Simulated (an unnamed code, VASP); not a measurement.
## B4N3: VASP beside the unnamed code

Contents of INCAR:

```
SYSTEM = B4N3
PREC = Accurate
ENCUT = 600
EDIFF = 1E-7
ISMEAR = 0
SIGMA = 0.2
LREAL = .False.
LASPH = .True.
NELM = 120
ALGO = Normal
ISIF = 3
LWAVE = .False.
LCHARG = .False.
GGA = PE
IBRION = 2
NSW = 36
EDIFFG = -0.08
GGA_COMPAT = .False.
NELMIN = 4
```

KPOINTS

```
Automatic mesh
0
Gamma
  5 5 3
  0 0 0
```

Contents of POSCAR:

```
B4N3
1.0
    3.9459285700      0.0000000000      0.0000000000
   -1.9729642900      3.4172743900      0.0000000000
    0.0000000000      0.0000000000      4.9395957400
B N
4 3
Direct
    0.5000000000      0.0000000000      0.0000000000
    0.0000000000      0.5000000000      0.0000000000
    0.5000000000      0.5000000000      0.0000000000
    0.0000000000      0.0000000000      0.5000000000
    0.5000000000      0.0000000000      0.5000000000
    0.0000000000      0.5000000000      0.5000000000
    0.5000000000      0.5000000000      0.5000000000
```

Input for the unnamed code:

```yaml
crystal:
  lattice:
    - [3.94592857, 0.0, 0.0]
    - [-1.97296429, 3.41727439, 0.0]
    - [0.0, 0.0, 4.93959574]
  atoms:
    - { symbol: B, position: [0.5, 0.0, 0.0] }
    - { symbol: B, position: [0.0, 0.5, 0.0] }
    - { symbol: B, position: [0.5, 0.5, 0.0] }
    - { symbol: B, position: [0.0, 0.0, 0.5] }
    - { symbol: "N", position: [0.5, 0.0, 0.5] }
    - { symbol: "N", position: [0.0, 0.5, 0.5] }
    - { symbol: "N", position: [0.5, 0.5, 0.5] }
basis:
  ecutwfc: 420
kpoints:
  mp_grid: { grid: [5, 5, 3] }
hamiltonian:
  xc: pbe
scf:
  occupations: { method: gaussian, width: 0.2 }
  lower_state_search: "off"
output:
  forces: true
  stress: true
  eigenvalues: true
relax:
  adjacent_minimum: "off"
  f_tol: 0.08
  max_steps: 16
  cell: { stress_tol: 0.8 }
```

Alike in both runs: task relaxation of cell and atoms; functional PBE; k mesh 5 × 5 × 3; occupations gaussian, width 0.2 eV; no spin polarisation.

|  | VASP | unnamed code |
| --- | --- | --- |
| version | VASP 6.6.1 | unnamed code |
| potentials or method | VASP PAW PBE potentials, release 64 (B, N), cutoff 600 eV | scalar-relativistic, plane waves, PAW |
| valence electrons in the cell | 27 | 27 |

```tsv
	VASP	unnamed code	unnamed code less VASP
gap on the k mesh at the Fermi level, each at its own relaxed structure (eV)	none	none	-
relaxed volume (Å³/atom)	6.77	6.79	+0.020
relaxed length of the cell vector where the two differ most in proportion (Å)	3.663	3.667	+0.0037
```

A gap of «none» marks a metal or a gap that the smearing closes.

The k mesh is coarse, so the values compare programs but aren't converged. Noted on VASP's run: the volume moved by over 15 %.

How long it took:

- unnamed code: 21 s of wall time on 1 thread of an Intel Xeon at 2.5 GHz (Skylake/Cascade Lake), started by `dft run input.yaml --threads 1 --pin off --max-ram 2560MiB --backend cpu --events-out ev --progress --plain --runs-dir out`.

Each time is that of a single run on a host shared with other jobs, which can slow it. The unnamed code's time covers its whole relaxation, of 9 steps. The unnamed code was a development build.
